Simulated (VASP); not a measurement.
A run of VASP 6.6.1 is set up as follows.

File INCAR:

```
SYSTEM = Zr2O3
PREC = Accurate ; ENCUT = 520
EDIFF = 1E-6 ; ISMEAR = -1
SIGMA = 0.06122561905347299 ; LREAL = .FALSE.
LASPH = .TRUE. ; NELM = 60
ALGO = Normal ; ISIF = 2
LWAVE = .FALSE. ; LCHARG = .FALSE.
GGA = PE ; NBANDS = 53
```

The input KPOINTS:

```
regular mesh
0
G
  11 11 11
  0 0 0
```

The input POSCAR:

```
Zr2O3
1.0
    5.1030014553      0.0000000000      0.0000000000
    0.0000000000      5.1030014553      0.0000000000
    0.0000000000      0.0000000000      5.1030014553
Zr O
4 6
Direct
    0.2500000000      0.2500000000      0.2500000000
    0.7500000000      0.7500000000      0.2500000000
    0.7500000000      0.2500000000      0.7500000000
    0.2500000000      0.7500000000      0.7500000000
    0.5000000000      0.0000000000      0.0000000000
    0.0000000000      0.5000000000      0.0000000000
    0.0000000000      0.0000000000      0.5000000000
    0.5000000000      0.5000000000      0.0000000000
    0.5000000000      0.0000000000      0.5000000000
    0.0000000000      0.5000000000      0.5000000000
```

Potentials or basis: VASP PAW PBE potentials, release 64 (Zr_sv, O).

The run is started by

```sh
$ cat potpaw_PBE.64/Zr_sv/POTCAR potpaw_PBE.64/O/POTCAR > POTCAR
$ mpirun -np 1 vasp_std > vasp.out
```

(1) Estimate the band gap on the k mesh.

(2) What does it give for the pressure?

Answers

(1) zero (bands 42 and 43 overlap by 0.38 eV).

(2) -3.5 GPa.

Caveat: the cell stands under tension.

Cost: the PBE single point behind this (10 atoms in its input) needed 5.7 min of wall time on one MPI rank of Intel Xeon Platinum 8488C (Sapphire Rapids). The host was shared with other jobs, which can slow a run.
